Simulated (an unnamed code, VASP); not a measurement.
Two plane-wave programs on FePb2O4

```
CELL_PARAMETERS angstrom
0.00000 4.78252 4.78252
4.78252 0.00000 4.78252
4.78252 4.78252 0.00000
ATOMIC_POSITIONS crystal
Fe 0.50000 0.50000 0.50000
Fe 0.75000 0.75000 0.75000
Pb 0.12500 0.12500 0.62500
Pb 0.12500 0.12500 0.12500
Pb 0.12500 0.62500 0.12500
Pb 0.62500 0.12500 0.12500
O 0.83302 0.38899 0.38899
O 0.38899 0.38899 0.83302
O 0.38899 0.83302 0.38899
O 0.38899 0.38899 0.38899
O 0.86101 0.86101 0.41698
O 0.86101 0.41698 0.86101
O 0.41698 0.86101 0.86101
O 0.86101 0.86101 0.86101
```

Alike in both runs: functional PBE; k mesh 2 × 2 × 2; occupations gaussian, width 0.15 eV; collinear spin.

The unnamed code relaxed the structure, and its values are those at the end. VASP's run is a single point on that final structure, the one shown.

|  | VASP | unnamed code |
| --- | --- | --- |
| version | VASP 6.6.1 | unnamed code |
| potentials or method | VASP PAW PBE potentials, release 64 (Fe, Pb_d, O) | scalar-relativistic, plane waves, PAW |
| plane-wave cutoff (eV) | 520 | 420 |
| valence electrons in the cell | 120 | 136 |

VASP gave:

```
gap on the k mesh at the Fermi level (eV)                     : none
pressure (GPa)                                                : 0.7
rms of the force components (eV/Å)                            : 0.016
net moment per atom (μB)                                      : 0.53
size of the moment on the site where the two differ most (μB) : 3.17
```

Problem. What did the unnamed code give for the same quantities?

Solution. gap on the k mesh at the Fermi level (eV): none; pressure (GPa): 0.6; rms of the force components (eV/Å): 0.054; net moment per atom (μB): 0.54; size of the moment on the site where the two differ most (μB): 2.89.

Site moments also hang on the region over which each program counts them. A gap of «none» marks a metal or a gap that the smearing closes. With one functional, cell and mesh, what is left measures potentials, basis and numerics. VASP's potentials hold 120 valence electrons a cell and the unnamed code's 136, so a difference there can come from the potentials and not from the codes.

The k mesh is coarse, so the values compare programs but aren't converged. Spin-orbit coupling is off throughout.

Cost of the runs:

|  | unnamed code | VASP |
| --- | --- | --- |
| wall time | 50 s | not given |
| run on | 1 thread | 1 core |
| processor | Intel Xeon Platinum 8259CL (Skylake/Cascade Lake) | Intel Xeon 8259CL |
| launch command | `dft run input.yaml --threads 1 --pin off --max-ram 2560MiB --backend cpu --events-out ev --progress --plain --runs-dir out` | `mpirun -np 1 vasp_std > vasp.out` |

Each time is that of a single run on a host shared with other jobs, which can slow it. The unnamed code's time covers its whole relaxation, of 5 steps. The unnamed code was a development build.
